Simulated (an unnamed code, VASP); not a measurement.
**Si4Ni2Cl: VASP beside the unnamed code**

```
CELL_PARAMETERS angstrom
3.80500 0.00000 0.00000
-1.90250 3.29523 0.00000
0.00000 0.00000 21.95772
ATOMIC_POSITIONS crystal
Si 0.00000 0.00000 0.18217
Si 0.33333 0.66667 0.25291
Si 0.66667 0.33333 0.32392
Si 0.00000 0.00000 0.38974
Ni 0.66667 0.33333 0.21754
Ni 0.33333 0.66667 0.35796
Cl 0.16667 0.33333 0.53092
```

Alike in both runs: task single point; functional PBE; dispersion D3(BJ); k mesh 9 × 9 × 1; occupations gaussian, width 0.1 eV; no spin polarisation.

|  | VASP | unnamed code |
| --- | --- | --- |
| version | VASP 6.6.1 | unnamed code |
| potentials or method | VASP PAW PBE potentials, release 64 (Si, Ni, Cl) | scalar-relativistic, plane waves, PAW |
| plane-wave cutoff (eV) | 520 | 420 |
| valence electrons in the cell | 43 | 59 |

```tsv
	VASP	unnamed code	unnamed code less VASP
gap on the k mesh at the Fermi level (eV)	none	none	-
rms of the force components (eV/Å)	0.427	0.427	+0.0004
```

A gap of «none» marks a metal or a gap that the smearing closes. VASP's potentials hold 43 valence electrons a cell and the unnamed code's 59, so a difference there can come from the potentials and not from the codes.

Time and hardware:

- unnamed code: 30 s of wall time on 1 thread of an Intel Xeon Platinum 8488C (Sapphire Rapids), started by `dft run input.yaml --threads 1 --pin off --max-ram 3072MiB --backend cpu --events-out ev --progress --plain --runs-dir out`.

Each time is that of a single run on a shared host, so it is rough. A run may also have computed things that aren't shown. The unnamed code was a development build.
